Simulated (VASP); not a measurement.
A run of VASP 6.6.1 is set up as follows.

The input POSCAR:

```
TaIn14O24
1.0
   -5.1442825100      5.1442825100      5.1442825100
    5.1442825100     -5.1442825100      5.1442825100
    5.1442825100      5.1442825100     -5.1442825100
Ta In O
1 14 24
Direct
    0.2895523800      0.5308928700      0.7522032300
    0.7128664100      0.4695608000      0.2534816300
    0.0052167500      0.5010155900      0.0049497200
   -0.0033673400      0.0015121800      0.4967452700
    0.7435076400      0.2844647900      0.5261365000
    0.2538606900      0.7189086900      0.4701727200
    0.7819714200      0.0350268200      0.7479778000
    0.2182855500      0.9663193700      0.2495422800
    0.5308155800      0.7457971000      0.2885210800
    0.7517433700      0.7833920900      0.0330060800
    0.4994359400      0.0013766400     -0.0050012600
    0.2520047000      0.2199570500      0.9671485800
    0.4700585100      0.2467233800      0.7058076000
    0.9633008300      0.2496089700      0.2182579200
    0.0382903200      0.7549211600      0.7848526300
    0.5305071200      0.7948469500      0.5444084400
    0.8107941200      0.5421330000      0.5378809100
    0.4997361400      0.2259691700      0.9452826800
    0.7739070900      0.7339844100      0.2632931800
    0.1978413000      0.4526931100      0.4984735300
    0.2703469200      0.0065563100      0.0396233600
    0.4588144500      0.4666271300      0.2060001300
    0.9539210700      0.7248559900      0.9866297300
    0.7256314000      0.2208948500      0.2597035100
    0.9669688300      0.5080383500      0.2401051600
    0.2258525600      0.9607667300      0.5100097700
    0.0446369000      0.2706266400      0.0138346500
    0.0768015100      0.5026948400      0.7899440300
    0.7280149800      0.9881642300      0.9551130200
    0.2676895800      0.7343647200      0.2251170400
    0.9954356400      0.9627960600      0.7287267400
    0.7423982100      0.2765160200      0.7763883500
    0.2736977700      0.7650788400      0.7331457300
    0.2152361700      0.2832462100      0.7290124400
    0.4736718000      0.7534680100      0.0204589200
    0.0106608200      0.0459367100      0.2693641600
    0.7678862300      0.0424044500      0.4883211600
    0.5246434100      0.5282062400      0.8008164300
    0.4660108400      0.2058489800      0.4551649800
```

File INCAR.step1:

```
SYSTEM = TaIn14O24
PREC = Accurate
ENCUT = 580
EDIFF = 1E-5
ISMEAR = -1
SIGMA = 0.01
LREAL = Auto
LASPH = .True.
NELM = 120
ALGO = Normal
ISIF = 2
LWAVE = .True.
LCHARG = .False.
NBANDS = 194
GGA = PE
NELECT = 338.0
GGA_COMPAT = .False.
```

The input INCAR.step2:

```
SYSTEM = TaIn14O24
PREC = Accurate
ENCUT = 580
EDIFF = 1E-6
ISMEAR = -1
SIGMA = 0.01
LREAL = Auto
LASPH = .True.
NELM = 120
ALGO = Normal
ISIF = 2
LWAVE = .False.
LCHARG = .False.
METAGGA = R2SCAN
LHFCALC = .True.
AEXX = 0.1
LMIXTAU = .True.
PRECFOCK = Fast
NBANDS = 194
ISTART = 1
NELECT = 338.0
GGA_COMPAT = .False.
```

KPOINTS

```
regular mesh
0
Gamma
  1 1 1
  0 0 0
```

Potentials or basis: VASP PAW PBE potentials, release 64 (Ta_pv, In_d, O).

The run is started by

```bash
$ cat potpaw_PBE.64/Ta_pv/POTCAR potpaw_PBE.64/In_d/POTCAR potpaw_PBE.64/O/POTCAR > POTCAR
$ cp INCAR.step1 INCAR
$ mpirun -np 1 vasp_gam > vasp.out
$ cp INCAR.step2 INCAR
$ mpirun -np 1 vasp_gam > vasp.out
```

Q: What does it give for the largest force?

A: 0.346 eV/Å.

Forces in eV/Å, atoms in the order of the input:
```
Ta  -0.063 -0.038 -0.036
In   0.114  0.034 -0.076
In   0.009  0.013  0.022
In  -0.028 -0.011 -0.016
In   0.025 -0.152 -0.051
In  -0.033  0.038  0.055
In  -0.036 -0.027 -0.045
In   0.026  0.032  0.061
In  -0.010  0.076 -0.125
In  -0.002  0.026 -0.012
In   0.040  0.009  0.010
In   0.076  0.065  0.007
In  -0.016 -0.032  0.058
In   0.018  0.003 -0.027
In  -0.014 -0.036 -0.034
O    0.169 -0.211  0.179
O   -0.167  0.205  0.112
O   -0.023 -0.038 -0.065
O    0.049 -0.054  0.040
O    0.160 -0.035 -0.088
O   -0.119 -0.067 -0.035
O   -0.215 -0.155  0.218
O    0.038  0.062  0.034
O   -0.057 -0.059  0.048
O   -0.066  0.035 -0.008
O   -0.004 -0.035  0.008
O   -0.010 -0.084 -0.054
O    0.039 -0.001  0.080
O    0.072  0.048 -0.011
O    0.036 -0.036 -0.058
O    0.058  0.019  0.100
O   -0.037  0.046  0.059
O    0.035  0.061 -0.017
O   -0.039  0.027  0.043
O   -0.046  0.019  0.061
O   -0.033 -0.039 -0.073
O    0.019  0.059  0.008
O    0.156  0.009 -0.138
O   -0.120  0.225 -0.234
```

Caveat: the k points lie up to 0.86 Å⁻¹ apart, too coarse for converged energies, forces and pressures; the cell carries a net charge on a neutralising background, which shifts energy and pressure; the PAW data sets were made with another functional, which shifts forces and pressure a little.

The r2SCANh single point behind this (39 atoms in its input) took 60 min (wall time) on one MPI rank of AMD EPYC 7R13. The host was shared with other jobs.
